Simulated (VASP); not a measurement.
La3Zn: single point with LDA

La3Zn:

```
La Zn
1.0
     4.78264    0.00000    0.00000
     0.00000    4.78264    0.00000
     0.00000    0.00000    4.78264
La Zn
3 1
Direct
  0.00000 0.50000 0.50000
  0.50000 0.00000 0.50000
  0.50000 0.50000 0.00000
  0.00000 0.00000 0.00000
```

```
Program                : VASP 6.6.1
Task                   : single point
Functional             : LDA
Potentials or basis    : VASP PAW LDA potentials, release 64 (La, Zn)
Cutoff                 : 520 eV
k mesh                 : 5 × 5 × 5
Occupations            : fermi-dirac, width 0.1 eV
Spin                   : no spin polarisation
Dipole correction      : no
Further INCAR settings : ALGO = Normal; EDIFF = 1e-06; NBANDS = 30
```

```json
{
  "Pressure": "0.0 GPa",
  "Band gap on the k mesh": "zero (an odd number of electrons rules out a gap without spin polarisation)"
}
```

Levels at points of the mesh, in eV from the Fermi level:
```tsv
k point	band 20	band 21	band 22	band 23	band 24	band 25	band 26	band 27
(0.00, 0.00, 0.00)	-1.09	-1.09	-1.09	-0.93	-0.93	1.32	1.32	1.32
```

Wall time 20 s on 1 thread of Intel Xeon 8481C (shared host), peak memory 0.19 GiB.

Caveat: spin-orbit coupling is left out, which moves the levels of the heavy elements.
